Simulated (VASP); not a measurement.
A run of VASP 6.6.1 is set up as follows.

INCAR

```
SYSTEM = Li
  PREC = Accurate
  ENCUT = 750
  EDIFF = 1E-6
  ISMEAR = 0
  SIGMA = 0.1
  LREAL = .False.
  LASPH = .True.
  NELM = 120
  ALGO = Normal
  ISIF = 2
  LWAVE = .False.
  LCHARG = .False.
  GGA = PS
  NBANDS = 8
  GGA_COMPAT = .False.
```

File KPOINTS:

```
regular mesh
0
Gamma
  18 18 18
  0 0 0
```

POSCAR

```
Li
1.0
    0.0000000000      2.1598885524      2.1598885524
    2.1598885524      0.0000000000      2.1598885524
    2.1598885524      2.1598885524      0.0000000000
Li
1
Direct
    0.0000000000      0.0000000000      0.0000000000
```

Potentials or basis: VASP PAW PBE potentials, release 64 (Li_sv).

Run with:

```sh
$ cat potpaw_PBE.64/Li_sv/POTCAR > POTCAR
$ mpirun -np 1 vasp_std > vasp.out
```

**Question.** Estimate the pressure.

**Answer.** -0.1 GPa.

**Question.** What does it give for the band gap on the k mesh?

**Answer.** Zero (an odd number of electrons rules out a gap without spin polarisation).

Caveat: the PAW data sets were made with another functional, which shifts forces and pressure a little.

Time and hardware: the PBEsol single point behind this took 27 s of wall time on one MPI rank of Intel Xeon (Emerald Rapids). The host was shared, so the time is rough.
